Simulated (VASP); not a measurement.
Set up this calculation in VASP 6.6.1, as the native input.

```
Task                   : single point
Functional             : PBE
Potentials or basis    : VASP PAW PBE potentials, release 64 (W_sv, C_h)
Cutoff                 : 1300 eV
k mesh                 : 18 × 18 × 16
Occupations            : gaussian, width 0.15 eV
Spin                   : no spin polarisation
Dipole correction      : no
Further INCAR settings : ALGO = Normal; EDIFF = 1e-06; NBANDS = 16
```

The structure of WC lies in POSCAR:

```
WC
1.0
    2.8714964216      0.0000000000      0.0000000000
   -1.4357482108      2.5370270066      0.0000000000
    0.0000000000      0.0000000000      2.8290000000
W C
1 1
Direct
    0.0000000000      0.0000000000      0.0000000000
    0.6666666667      0.3333333333      0.5000000000
```

This cell differs from its parent crystal: strain -0.0100 x Voigt [1, -1, 0, 0, 0, 0].

The input as run:

INCAR

```
PREC = Accurate
ENCUT = 1300
EDIFF = 1E-6
ISMEAR = 0
SIGMA = 0.15
LREAL = False
LASPH = True
NELM = 120
ALGO = Normal
ISIF = 2
LWAVE = False
LCHARG = False
GGA = PE
NBANDS = 16
GGA_COMPAT = False
```

KPOINTS

```
Automatic mesh
0
Gamma
  18 18 16
```

Potentials or basis: VASP PAW PBE potentials, release 64 (W_sv, C_h).

Launch:

```sh
$ cat potpaw_PBE.64/W_sv/POTCAR potpaw_PBE.64/C_h/POTCAR > POTCAR
$ mpirun -np 1 vasp_std > vasp.out
```

Results of the run:

- Pressure: 9.7 GPa
- Largest force: 0.117 eV/Å
- Band gap on the k mesh: zero (bands 9 and 10 overlap by 1.12 eV)

Caveat: the cell differs from its parent crystal (strain -0.0100 x Voigt [1, -1, 0, 0, 0, 0]); the stress differs along the axes, from 4 to 15 GPa; spin-orbit coupling is left out, which moves the levels of the heavy elements.

Run time: 13 min on 1 thread of Intel(R) Xeon(R) Platinum 8488C (Sapphire Rapids), on a shared host, peak memory 1.1 GiB.
